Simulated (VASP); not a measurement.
# MgAg2SnSe4 (I-4) in VASP: notebook

Runs on MgAg2SnSe4. Level: PBE. Tasks: single point.

Everything below comes from runs of VASP 6.6.1. Logs are shortened: lines on timing, memory, paths and dates and some standing lists are left out, and cuts for length are marked.

## 1. The cell of the first run

The structure is tetragonal, space group I-4 (No. 82). The conventional cell has a = 6.145 Å, b = 6.145 Å, c = 11.943 Å, α = 90.00°, β = 90.00°, γ = 90.00°. Within 3.5 Å of Ag (site symmetry -4) lie 4 Se at 2.69 Å. Ag (site symmetry -4) has 4 Se at 2.66 Å within 3.5 Å. Within 3.4 Å of Mg (site symmetry -4) lie 4 Se at 2.60 Å. Within 3.4 Å of Sn (site symmetry -4) lie 4 Se at 2.59 Å. Se (site symmetry 1) has 1 Sn at 2.59 Å and 1 Mg at 2.60 Å and 2 Ag at 2.66 to 2.69 Å within 3.4 Å.

## 2. Single point, PBE

Contents of INCAR:

```
ALGO = Normal
EDIFF = 1E-6
ENCUT = 520
GGA = PE
ISIF = 2
ISMEAR = 0
LASPH = T
LCHARG = F
LREAL = F
LWAVE = F
NBANDS = 41
NELM = 80
PREC = Accurate
SIGMA = 0.01
```

Contents of KPOINTS:

```
k-points
0
Gamma
  6 6 6
```

Contents of POSCAR:

```
MgAg2SnSe4
1.0
   -3.0727077927      3.0727077927      5.9714304638
    3.0727077927     -3.0727077927      5.9714304638
    3.0727077927      3.0727077927     -5.9714304638
Ag Mg Sn Se
2 1 1 4
Direct
    0.0000000000      0.0000000000      0.0000000000
    0.7500000000      0.2500000000      0.5000000000
    0.2500000000      0.7500000000      0.5000000000
    0.5000000000      0.5000000000      0.0000000000
    0.1349149478      0.6219402154      1.0080662414
    0.3780597846      0.3861260260      0.5129747324
    0.6138739740      0.1268487064     -0.0080662414
    0.8731512936      0.8650850522      0.4870252676
```

Potentials or basis: VASP PAW PBE potentials, release 64 (Ag, Mg, Sn_d, Se).

Run with:

```sh
cat potpaw_PBE.64/Ag/POTCAR potpaw_PBE.64/Mg/POTCAR potpaw_PBE.64/Sn_d/POTCAR potpaw_PBE.64/Se/POTCAR > POTCAR
mpirun -np 1 vasp_std > vasp.out
```

OUTCAR:

```text
EDIFF = 1E-6
   ENCUT = 520
   GGA = PE
   ISIF = 2
   ISMEAR = 0
   LASPH = T
   LREAL = F
   NELM = 80
   PREC = Accurate

 ion  position               nearest neighbor table
   1  0.000  0.000  0.000-   6 2.69   5 2.69   7 2.69   8 2.69
   2  0.750  0.250  0.500-   5 2.66   6 2.66   8 2.66   7 2.66
   3  0.250  0.750  0.500-   6 2.60   5 2.60   7 2.60   8 2.60
   4  0.500  0.500  0.000-   5 2.59   6 2.59   7 2.59   8 2.59
   5  0.135  0.622  0.008-   4 2.59   3 2.60   2 2.66   1 2.69
   6  0.378  0.386  0.513-   4 2.59   3 2.60   2 2.66   1 2.69
   7  0.614  0.127  0.992-   4 2.59   3 2.60   2 2.66   1 2.69
   8  0.873  0.865  0.487-   4 2.59   3 2.60   2 2.66   1 2.69

  LATTYP: Found a body centered tetragonal cell.
 ALAT       =     6.1454155854
 C/A-ratio  =     1.9433772642

  Lattice vectors:

 A1 = (  -3.0727077927,   3.0727077927,   5.9714304638)
 A2 = (   3.0727077927,  -3.0727077927,   5.9714304638)
 A3 = (   3.0727077927,   3.0727077927,  -5.9714304638)

Analysis of symmetry for initial positions (statically):
=====================================================================
 Subroutine PRICEL returns:
 Original cell was already a primitive cell.

 Routine SETGRP: Setting up the symmetry group for a
 body centered tetragonal supercell.

 Subroutine GETGRP returns: Found  4 space group operations
 (whereof  4 operations were pure point group operations)
 out of a pool of 16 trial point group operations.

The static configuration has the point symmetry S_4 .

Analysis of symmetry for dynamics (positions and initial velocities):
=====================================================================
 Subroutine PRICEL returns:
 Original cell was already a primitive cell.

 Routine SETGRP: Setting up the symmetry group for a
 body centered tetragonal supercell.

 Subroutine GETGRP returns: Found  4 space group operations
 (whereof  4 operations were pure point group operations)
 out of a pool of 16 trial point group operations.

The dynamic configuration has the point symmetry S_4 .

 Subroutine INISYM returns: Found  4 space group operations
 (whereof  4 operations are pure point group operations),
 and found     1 'primitive' translations

----------------------------------------------------------------------------------------

                                     Primitive cell

  volume of cell :     225.5178

  direct lattice vectors                    reciprocal lattice vectors
    -3.072707793  3.072707793  5.971430464     0.000000000  0.162722925  0.083732031
     3.072707793 -3.072707793  5.971430464     0.162722925  0.000000000  0.083732031
     3.072707793  3.072707793 -5.971430464     0.162722925  0.162722925  0.000000000

  length of vectors
     7.385191138  7.385191138  7.385191138     0.183002195  0.183002195  0.230124968

  position of ions in fractional coordinates (direct lattice)
     0.000000000  0.000000000  0.000000000
     0.750000000  0.250000000  0.500000000
     0.250000000  0.750000000  0.500000000
     0.500000000  0.500000000  0.000000000
     0.134914948  0.621940215  0.008066241
     0.378059785  0.386126026  0.512974732
     0.613873974  0.126848706  0.991933759
     0.873151294  0.865085052  0.487025268

  ion indices of the primitive-cell ions
   primitive index   ion index
                 1           1
                 2           2
                 3           3
                 4           4
                 5           5
                 6           6
                 7           7
                 8           8

----------------------------------------------------------------------------------------

 KPOINTS: k-points

Automatic generation of k-mesh.
 Grid dimensions read from file:
 generate k-points for:    6    6    6

 Generating k-lattice:

  Cartesian coordinates                     Fractional coordinates (reciprocal lattice)
     0.000000000  0.027120488  0.013955338     0.166666667  0.000000000 -0.000000000
     0.027120488  0.000000000  0.013955338     0.000000000  0.166666667 -0.000000000
     0.027120488  0.027120488  0.000000000     0.000000000  0.000000000  0.166666667

  Length of vectors
     0.030500366  0.030500366  0.038354161

  Shift w.r.t. Gamma in fractional coordinates (k-lattice)
     0.000000000  0.000000000  0.000000000

 Subroutine IBZKPT returns following result:
 ===========================================

 Found     36 irreducible k-points:

 Following reciprocal coordinates:
            Coordinates               Weight
  0.000000  0.000000  0.000000      1.000000
  0.166667  0.000000  0.000000      8.000000
  0.333333  0.000000 -0.000000      8.000000
  0.500000  0.000000 -0.000000      4.000000
  0.166667  0.166667 -0.000000      8.000000
  0.333333  0.166667 -0.000000      8.000000
[... 16 lines left out ...]
  0.333333 -0.333333  0.166667      4.000000
 -0.166667  0.333333  0.166667      8.000000
 [... further k-points ...]
   k-points           NKPTS =     36   k-points in BZ     NKDIM =     36   number of bands    NBANDS=     41
   number of dos      NEDOS =    301   number of ions     NIONS =      8
   total plane-waves  NPLWV = 175616
   dimension x,y,z NGX =    56 NGY =   56 NGZ =   56
   dimension x,y,z NGXF=   112 NGYF=  112 NGZF=  112
   ions per type =               2   1   1   4
   NGX,Y,Z   is equivalent  to a cutoff of  12.61, 12.61, 12.61 a.u.
   NGXF,Y,Z  is equivalent  to a cutoff of  25.21, 25.21, 25.21 a.u.
 SYSTEM =  unknown system
   PREC   = accura    normal or accurate (medium, high low for compatibility)
   ISTART =      0    job   : 0-new  1-cont  2-samecut
   ICHARG =      2    charge: 1-file 2-atom 10-const
   ISPIN  =      1    spin polarized calculation?
   LNONCOLLINEAR =      F non collinear calculations
   LSORBIT =      F    spin-orbit coupling
   LASPH  =      T    aspherical Exc in radial PAW
   ENCUT  =  520.0 eV  38.22 Ry    6.18 a.u.  13.73 13.73 13.73*2*pi/ulx,y,z
   NELM   =     80;   NELMIN=  2; NELMDL= -5     # of ELM steps
   EDIFF  = 0.1E-05   stopping-criterion for ELM
   LREAL  =      F    real-space projection
   EDIFFG = 0.1E-04   stopping-criterion for IOM
   NSW    =      0    number of steps for IOM
   IBRION =     -1    ionic relax: 0-MD 1-quasi-New 2-CG
   NFREE  =      0    steps in history (QN), initial steepest desc. (CG)
   ISIF   =      2    stress and relaxation
   ISYM   =      2    0-nonsym 1-usesym 2-fastsym
   POTIM  = 0.5000    time-step for ionic-motion
   TEBEG  =    0.0;   TEEND  =   0.0 temperature during run
   PSTRESS=    0.0 pullay stress
   NELECT =      62.0000    total number of electrons
   NUPDOWN=      -1.0000    fix difference up-down
   EMIN   =  10.00;   EMAX   =-10.00  energy-range for DOS
   EFERMI =   0.00;   METHOD = LEGACY
   ISMEAR =     0;   SIGMA  =   0.01  broadening in eV -4-tet -1-fermi 0-gaus
   EFERMI_NEDOS =   21; number of points for ismear=-14 and -15
   IALGO  =     38    algorithm
   IMIX   =      4    mixing-type and parameters
     AMIX     =   0.40;   BMIX     =  1.00
     AMIX_MAG =   1.60;   BMIX_MAG =  1.00
  volume/ion in A,a.u.               =      28.19       190.23
  Fermi-wavevector in a.u.,A,eV,Ry     =   1.064499  2.011611 15.417541  1.133157
  Thomas-Fermi vector in A             =   2.200019
   LORBIT       =      0    0 simple, 1 ext, 2 COOP (PROOUT), +10 PAW based schemes
   GGA     = PE    functional components
   LHFCALC =     F    Hartree Fock is set to
   AEXX    =    0.0000 exact exchange contribution
   IVDW    =     0    specifies the selected vdW correction
   LEPSILON=     F    determine dielectric tensor
   LRPA    =     F    only Hartree local field effects (RPA)
 non-spin polarized calculation
 Gauss-broadening in eV      SIGMA  =   0.01
  energy-cutoff  :      520.00
  volume of cell :      225.52
 maximum number of plane-waves:      6122
   NGX = 27   NGY = 27   NGZ = 27

 number of electron      62.0000006 magnetization

 Free energy of the ion-electron system (eV)
  ---------------------------------------------------
  ext. energy  EPLUGINS =         0.00000000
  ---------------------------------------------------
  free energy    TOTEN  =       -28.81291053 eV

  energy without entropy =      -28.81291053  energy(sigma->0) =      -28.81291053

 E-fermi :   2.6463     XC(G=0):  -8.6791

 val. band max:        2.6047477387   @ k =   0.0000   0.0000   0.0000
 cond. band min:       2.8543139420   @ k =   0.0000   0.0000   0.0000
 fundamental gap:      0.2495662033
 Fermi energy:         2.6463138677

 k-point     1 :       0.0000    0.0000    0.0000
  band No.  band energies     occupation
      1     -19.1032      2.00000
      2     -19.1004      2.00000
      3     -19.1004      2.00000
      4     -19.0488      2.00000
      5     -19.0433      2.00000
      6     -10.4735      2.00000
[... 33 lines left out ...]
     40       7.8691      0.00000
     41       8.5183      0.00000

 k-point     2 :       0.1667    0.0000    0.0000
  band No.  band energies     occupation
      1     -19.1032      2.00000
      2     -19.1004      2.00000
      3     -19.1004      2.00000
      4     -19.0488      2.00000
      5     -19.0433      2.00000
      6     -10.4263      2.00000
[... 33 lines left out ...]
     40       8.1457      0.00000
     41       8.3802      0.00000

 k-point     3 :       0.3333    0.0000   -0.0000
  band No.  band energies     occupation
      1     -19.1033      2.00000
      2     -19.1004      2.00000
      3     -19.1004      2.00000
      4     -19.0488      2.00000
      5     -19.0432      2.00000
      6     -10.3091      2.00000
[... 875 lines left out ...]
      2     -19.1004      2.00000
      3     -19.1004      2.00000
      4     -19.0487      2.00000
      5     -19.0432      2.00000
      6     -10.2114      2.00000
[... 33 lines left out ...]
     40       8.5746      0.00000
     41       8.7822      0.00000

 k-point    24 :      -0.1667    0.3333    0.1667
  band No.  band energies     occupation
      1     -19.1033      2.00000
      2     -19.1004      2.00000
      3     -19.1004      2.00000
      4     -19.0487      2.00000
      5     -19.0432      2.00000
      6     -10.2290      2.00000
[... 33 lines left out ...]
     40       8.3516      0.00000
     41       8.4676      0.00000

 [... further k-points ...]

------------------------ aborting loop because EDIFF is reached ----------------------------------------

  FORCE on cell =-STRESS in cart. coord.  units (eV):
  Direction    XX          YY          ZZ          XY          YZ          ZX
  --------------------------------------------------------------------------------------
  -------------------------------------------------------------------------------------
  Total       -0.0283365     -0.0283365     -0.0329839      0.0000003      0.0000000      0.0000000
  in kB       -0.2013150     -0.2013150     -0.2343323      0.0000019      0.0000000      0.0000000
  external PRESSURE =      -0.2123208 kB  Pullay stress =       0.0000000 kB

 VOLUME and BASIS-vectors are now :
 -----------------------------------------------------------------------------
  energy-cutoff  :      520.00
  volume of cell :      225.52
      direct lattice vectors                 reciprocal lattice vectors
    -3.072707793  3.072707793  5.971430464     0.000000000  0.162722925  0.083732031
     3.072707793 -3.072707793  5.971430464     0.162722925  0.000000000  0.083732031
     3.072707793  3.072707793 -5.971430464     0.162722925  0.162722925  0.000000000

 POSITION                                       TOTAL-FORCE (eV/Angst)
 -----------------------------------------------------------------------------------
      0.00000      0.00000      0.00000        -0.000000     -0.000000     -0.000000
      0.00000      3.07271      2.98572        -0.000000     -0.000000     -0.000000
      3.07271      0.00000      2.98572        -0.000000     -0.000000     -0.000000
      0.00000      0.00000      5.97143        -0.000000     -0.000000     -0.000000
      1.52127     -1.47170      4.47134         0.006813      0.001369     -0.006440
      1.60101      1.55144      1.50009         0.001369     -0.006813      0.006440
      1.55144      4.54441     -1.50009        -0.006813     -0.001369     -0.006440
      1.47170      1.52127      7.47152        -0.001369      0.006813      0.006440
 -----------------------------------------------------------------------------------
    total drift:                                0.000001      0.000001      0.000001

  FREE ENERGIE OF THE ION-ELECTRON SYSTEM (eV)
  ---------------------------------------------------
  free  energy   TOTEN  =       -28.8129105341 eV

  energy  without entropy=      -28.8129105341  energy(sigma->0) =      -28.81291053
```

Wall time 7.2 min (1 thread of Intel Xeon Platinum 8488C (Sapphire Rapids), shared host); peak memory 0.67 GiB.

Results:

```
Free energy            : -28.8129 eV
Pressure               : 0.0 GPa
Largest force          : 0.009 eV/Å
Band gap on the k mesh : 0.25 eV
```

Forces in eV/Å, atoms in the order of the input:
```
Ag   0.000  0.000  0.000
Ag   0.000  0.000  0.000
Mg   0.000  0.000  0.000
Sn   0.000  0.000  0.000
Se   0.007  0.001 -0.006
Se   0.001 -0.007  0.006
Se  -0.007 -0.001 -0.006
Se  -0.001  0.007  0.006
```

Levels at points of the mesh, in eV from the valence-band top:
```csv
k point,band 29,band 30,band 31,band 32,band 33,band 34
"(0.00, 0.00, 0.00)",-0.16,-0.16,0.00,0.25,2.44,3.20
"(0.50, 0.00, 0.00)",-0.99,-0.89,-0.35,1.67,3.30,3.33
"(0.50, 0.50, 0.00)",-0.61,-0.38,-0.32,0.90,2.76,2.91
"(0.50, 0.50, 0.50)",-1.06,-0.73,-0.73,1.57,2.59,2.59
```

Caveat: semilocal functionals underestimate gaps, and a narrow one can read as zero; spin-orbit coupling is left out, which moves the levels of the heavy elements.

(Part 1 of 2 ends here.)
